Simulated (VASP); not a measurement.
# OsI (Pm-3m) in VASP: single point with PBE

Aim: the single point of OsI with PBE.

All numbers are computed with VASP 6.6.1; they aren't measurements. Logs are shortened: lines on timing, memory, paths and dates and some standing lists are left out, and cuts for length are marked.

## 1. The cell of the first run

It takes space group Pm-3m (No. 221, cubic). The conventional cell has a = 3.746 Å, b = 3.746 Å, c = 3.746 Å, α = 90.00°, β = 90.00°, γ = 90.00°. I (site symmetry m-3m) has 8 Os at 3.24 Å and 6 I at 3.75 Å within 4.3 Å. Within 4.3 Å of Os (site symmetry m-3m) lie 8 I at 3.24 Å and 6 Os at 3.75 Å.

## 2. Single point, PBE

The input, INCAR:

```
  ALGO = Normal
  EDIFF = 1E-6
  ENCUT = 600
  GGA = PE
  GGA_COMPAT = F
  ISIF = 2
  ISMEAR = -1
  LASPH = T
  LCHARG = T
  LELF = T
  LREAL = F
  LVHAR = T
  LWAVE = F
  NBANDS = 14
  NELM = 120
  PREC = Accurate
  SIGMA = 0.1
```

The input, KPOINTS:

```
k-points
0
Gamma
  9 9 9
```

The input, POSCAR:

```
OsI
1.0
    3.7458730000      0.0000000000      0.0000000000
    0.0000000000      3.7458730000      0.0000000000
    0.0000000000      0.0000000000      3.7458730000
I Os
1 1
Direct
    0.0000000000      0.0000000000      0.0000000000
    0.5000000000      0.5000000000      0.5000000000
```

Potentials or basis: VASP PAW PBE potentials, release 64 (I, Os).

On the command line:

```console
$ cat potpaw_PBE.64/I/POTCAR potpaw_PBE.64/Os/POTCAR > POTCAR
$ mpirun -np 1 vasp_std > vasp.out
```

OUTCAR:

```text
EDIFF = 1E-6
   ENCUT = 600
   GGA = PE
   ISIF = 2
   ISMEAR = -1
   LASPH = T
   LREAL = F
   NELM = 120
   PREC = Accurate

 ion  position               nearest neighbor table
   1  0.000  0.000  0.000-   2 3.24   2 3.24   2 3.24   2 3.24   2 3.24   2 3.24   2 3.24   2 3.24

   2  0.500  0.500  0.500-   1 3.24   1 3.24   1 3.24   1 3.24   1 3.24   1 3.24   1 3.24   1 3.24

  LATTYP: Found a simple cubic cell.
 ALAT       =     3.7458730000

  Lattice vectors:

 A1 = (   3.7458730000,   0.0000000000,   0.0000000000)
 A2 = (   0.0000000000,   3.7458730000,   0.0000000000)
 A3 = (   0.0000000000,   0.0000000000,   3.7458730000)

Analysis of symmetry for initial positions (statically):
=====================================================================
 Subroutine PRICEL returns:
 Original cell was already a primitive cell.

 Routine SETGRP: Setting up the symmetry group for a
 simple cubic supercell.

 Subroutine GETGRP returns: Found 48 space group operations
 (whereof 48 operations were pure point group operations)
 out of a pool of 48 trial point group operations.

The static configuration has the point symmetry O_h .

Analysis of symmetry for dynamics (positions and initial velocities):
=====================================================================
 Subroutine PRICEL returns:
 Original cell was already a primitive cell.

 Routine SETGRP: Setting up the symmetry group for a
 simple cubic supercell.

 Subroutine GETGRP returns: Found 48 space group operations
 (whereof 48 operations were pure point group operations)
 out of a pool of 48 trial point group operations.

The dynamic configuration has the point symmetry O_h .

 Subroutine INISYM returns: Found 48 space group operations
 (whereof 48 operations are pure point group operations),
 and found     1 'primitive' translations

----------------------------------------------------------------------------------------

                                     Primitive cell

  volume of cell :      52.5605

  direct lattice vectors                    reciprocal lattice vectors
     3.745873000  0.000000000  0.000000000     0.266960466  0.000000000  0.000000000
     0.000000000  3.745873000  0.000000000     0.000000000  0.266960466  0.000000000
     0.000000000  0.000000000  3.745873000     0.000000000  0.000000000  0.266960466

  length of vectors
     3.745873000  3.745873000  3.745873000     0.266960466  0.266960466  0.266960466

  position of ions in fractional coordinates (direct lattice)
     0.000000000  0.000000000  0.000000000
     0.500000000  0.500000000  0.500000000

  ion indices of the primitive-cell ions
   primitive index   ion index
                 1           1
                 2           2

----------------------------------------------------------------------------------------

 KPOINTS: k-points

Automatic generation of k-mesh.
 Grid dimensions read from file:
 generate k-points for:    9    9    9

 Generating k-lattice:

  Cartesian coordinates                     Fractional coordinates (reciprocal lattice)
     0.029662274  0.000000000  0.000000000     0.111111111  0.000000000  0.000000000
     0.000000000  0.029662274  0.000000000     0.000000000  0.111111111  0.000000000
     0.000000000  0.000000000  0.029662274     0.000000000  0.000000000  0.111111111

  Length of vectors
     0.029662274  0.029662274  0.029662274

  Shift w.r.t. Gamma in fractional coordinates (k-lattice)
     0.000000000  0.000000000  0.000000000

 Subroutine IBZKPT returns following result:
 ===========================================

 Found     35 irreducible k-points:

 Following reciprocal coordinates:
            Coordinates               Weight
  0.000000  0.000000  0.000000      1.000000
  0.111111  0.000000  0.000000      6.000000
  0.222222  0.000000  0.000000      6.000000
  0.333333  0.000000  0.000000      6.000000
  0.444444  0.000000  0.000000      6.000000
  0.111111  0.111111  0.000000     12.000000
[... 16 lines left out ...]
  0.333333  0.333333  0.111111     24.000000
  0.444444  0.333333  0.111111     48.000000
 [... further k-points ...]
   k-points           NKPTS =     35   k-points in BZ     NKDIM =     35   number of bands    NBANDS=     14
   number of dos      NEDOS =    301   number of ions     NIONS =      2
   total plane-waves  NPLWV =  27000
   dimension x,y,z NGX =    30 NGY =   30 NGZ =   30
   dimension x,y,z NGXF=    60 NGYF=   60 NGZF=   60
   ions per type =               1   1
   NGX,Y,Z   is equivalent  to a cutoff of  13.31, 13.31, 13.31 a.u.
   NGXF,Y,Z  is equivalent  to a cutoff of  26.63, 26.63, 26.63 a.u.
 SYSTEM =  unknown system
   PREC   = accura    normal or accurate (medium, high low for compatibility)
   ISTART =      0    job   : 0-new  1-cont  2-samecut
   ICHARG =      2    charge: 1-file 2-atom 10-const
   ISPIN  =      1    spin polarized calculation?
   LNONCOLLINEAR =      F non collinear calculations
   LSORBIT =      F    spin-orbit coupling
   LASPH  =      T    aspherical Exc in radial PAW
   ENCUT  =  600.0 eV  44.10 Ry    6.64 a.u.   7.48  7.48  7.48*2*pi/ulx,y,z
   NELM   =    120;   NELMIN=  2; NELMDL= -5     # of ELM steps
   EDIFF  = 0.1E-05   stopping-criterion for ELM
   LREAL  =      F    real-space projection
   EDIFFG = 0.1E-04   stopping-criterion for IOM
   NSW    =      0    number of steps for IOM
   IBRION =     -1    ionic relax: 0-MD 1-quasi-New 2-CG
   NFREE  =      0    steps in history (QN), initial steepest desc. (CG)
   ISIF   =      2    stress and relaxation
   ISYM   =      2    0-nonsym 1-usesym 2-fastsym
   POTIM  = 0.5000    time-step for ionic-motion
   TEBEG  =    0.0;   TEEND  =   0.0 temperature during run
   PSTRESS=    0.0 pullay stress
   NELECT =      15.0000    total number of electrons
   NUPDOWN=      -1.0000    fix difference up-down
   EMIN   =  10.00;   EMAX   =-10.00  energy-range for DOS
   EFERMI =   0.00;   METHOD = LEGACY
   ISMEAR =    -1;   SIGMA  =   0.10  broadening in eV -4-tet -1-fermi 0-gaus
   EFERMI_NEDOS =   21; number of points for ismear=-14 and -15
   IALGO  =     38    algorithm
   IMIX   =      4    mixing-type and parameters
     AMIX     =   0.40;   BMIX     =  1.00
     AMIX_MAG =   1.60;   BMIX_MAG =  1.00
  volume/ion in A,a.u.               =      26.28       177.35
  Fermi-wavevector in a.u.,A,eV,Ry     =   1.077835  2.036812 15.806267  1.161728
  Thomas-Fermi vector in A             =   2.213757
   LORBIT       =      0    0 simple, 1 ext, 2 COOP (PROOUT), +10 PAW based schemes
   GGA     = PE    functional components
   LHFCALC =     F    Hartree Fock is set to
   AEXX    =    0.0000 exact exchange contribution
   IVDW    =     0    specifies the selected vdW correction
   LEPSILON=     F    determine dielectric tensor
   LRPA    =     F    only Hartree local field effects (RPA)
 non-spin polarized calculation
  energy-cutoff  :      600.00
  volume of cell :       52.56
 maximum number of plane-waves:      1775
 NGX is ok and might be reduce to    30

 number of electron      15.0000002 magnetization

 Free energy of the ion-electron system (eV)
  ---------------------------------------------------
  ext. energy  EPLUGINS =         0.00000000
  ---------------------------------------------------
  free energy    TOTEN  =        -8.06228875 eV

  energy without entropy =       -7.93332319  energy(sigma->0) =       -7.99780597

 E-fermi :   6.1047     XC(G=0): -10.5417

 val. band max:        6.0872280362   @ k =   0.4444   0.2222   0.0000
 cond. band min:       6.1307174729   @ k =   0.4444   0.4444   0.4444
 fundamental gap:      0.0434894368
 Fermi energy:         6.1046806680

 k-point     1 :       0.0000    0.0000    0.0000
  band No.  band energies     occupation
      1      -8.6082      2.00000
      2       3.5011      2.00000
      3       3.5011      2.00000
      4       3.5011      2.00000
      5       3.9749      2.00000
      6       3.9749      2.00000
      7       4.7558      2.00000
      8       5.6120      1.98560
      9       5.6120      1.98560
     10       5.6120      1.98560
     11      12.6785      0.00000
     12      12.6785      0.00000
     13      16.7966      0.00000
     14      16.7966      0.00000

 k-point     2 :       0.1111    0.0000    0.0000
  band No.  band energies     occupation
      1      -8.5400      2.00000
      2       2.3440      2.00000
      3       3.4077      2.00000
      4       3.4077      2.00000
      5       4.0134      2.00000
      6       4.2981      2.00000
      7       5.6224      1.98404
      8       5.6880      1.96947
      9       5.7838      1.92235
     10       5.7838      1.92235
     11      12.5089      0.00000
     12      12.9593      0.00000
     13      15.8936      0.00000
     14      15.8937      0.00000

 k-point     3 :       0.2222    0.0000    0.0000
  band No.  band energies     occupation
      1      -8.3563      2.00000
      2       0.9508      2.00000
      3       3.2077      2.00000
      4       3.2077      2.00000
      5       4.1148      2.00000
      6       4.8040      2.00000
      7       5.6491      1.97921
      8       6.2104      0.51563
      9       6.2104      0.51563
     10       6.8480      0.00118
     11      12.0939      0.00000
     12      13.0651      0.00000
     13      14.4196      0.00000
     14      14.4196      0.00000
[... 324 lines left out ...]
 k-point    23 :       0.3333    0.3333    0.1111
  band No.  band energies     occupation
      1      -7.7107      2.00000
      2       0.5576      2.00000
      3       1.1881      2.00000
      4       3.0203      2.00000
      5       4.5100      2.00000
      6       5.1694      1.99983
      7       5.3361      1.99908
      8       6.0588      1.22530
      9       6.4392      0.06807
     10       7.5811      0.00000
     11      11.3741      0.00000
     12      12.9677      0.00000
     13      13.6145      0.00000
     14      15.1539      0.00000

 k-point    24 :       0.4444    0.3333    0.1111
  band No.  band energies     occupation
      1      -7.5904      2.00000
      2       0.3247      2.00000
      3       1.2469      2.00000
      4       3.2372      2.00000
      5       4.2673      2.00000
      6       5.1365      1.99988
      7       5.1823      1.99980
      8       6.1908      0.59435
      9       6.4733      0.04892
     10       7.1743      0.00005
     11      11.5645      0.00000
     12      12.2614      0.00000
     13      14.2498      0.00000
     14      15.3397      0.00000

 [... further k-points ...]

------------------------ aborting loop because EDIFF is reached ----------------------------------------

  FORCE on cell =-STRESS in cart. coord.  units (eV):
  Direction    XX          YY          ZZ          XY          YZ          ZX
  --------------------------------------------------------------------------------------
  -------------------------------------------------------------------------------------
  Total       -6.0379810     -6.0379810     -6.0379810     -0.0000000      0.0000000     -0.0000000
  in kB     -184.0531186   -184.0531186   -184.0531186     -0.0000000      0.0000000     -0.0000000
  external PRESSURE =    -184.0531186 kB  Pullay stress =       0.0000000 kB

 VOLUME and BASIS-vectors are now :
 -----------------------------------------------------------------------------
  energy-cutoff  :      600.00
  volume of cell :       52.56
      direct lattice vectors                 reciprocal lattice vectors
     3.745873000  0.000000000  0.000000000     0.266960466  0.000000000  0.000000000
     0.000000000  3.745873000  0.000000000     0.000000000  0.266960466  0.000000000
     0.000000000  0.000000000  3.745873000     0.000000000  0.000000000  0.266960466

 POSITION                                       TOTAL-FORCE (eV/Angst)
 -----------------------------------------------------------------------------------
      0.00000      0.00000      0.00000         0.000000      0.000000      0.000000
      1.87294      1.87294      1.87294         0.000000      0.000000      0.000000
 -----------------------------------------------------------------------------------
    total drift:                                0.000000      0.000000      0.000000

  FREE ENERGIE OF THE ION-ELECTRON SYSTEM (eV)
  ---------------------------------------------------
  free  energy   TOTEN  =        -8.0622887530 eV

  energy  without entropy=       -7.9333231909  energy(sigma->0) =       -7.99780597
```

Run time: 24 s. Hardware: 1 thread of Intel Xeon 8481C, shared host; peak memory 0.19 GiB.

What came out:

```yaml
Free_energy: -8.0623 eV
Pressure: -18.4 GPa
Band_gap_on_the_k_mesh: zero (an odd number of electrons rules out a gap without spin polarisation)
```

Levels at points of the mesh, in eV from the Fermi level:
| k point | band 3 | band 4 | band 5 | band 6 | band 7 | band 8 | band 9 | band 10 | band 11 | band 12 |
| --- | --- | --- | --- | --- | --- | --- | --- | --- | --- | --- |
| (0.00, 0.00, 0.00) | -2.60 | -2.60 | -2.13 | -2.13 | -1.35 | -0.49 | -0.49 | -0.49 | 6.57 | 6.57 |

Caveat: the cell stands under tension; spin-orbit coupling is left out, which moves the levels of the heavy elements; an odd number of electrons without spin polarisation forces a metal; a magnetic or distorted state may lie lower.

The gap in the log of VASP goes by the Fermi energy; the results here count the filled bands.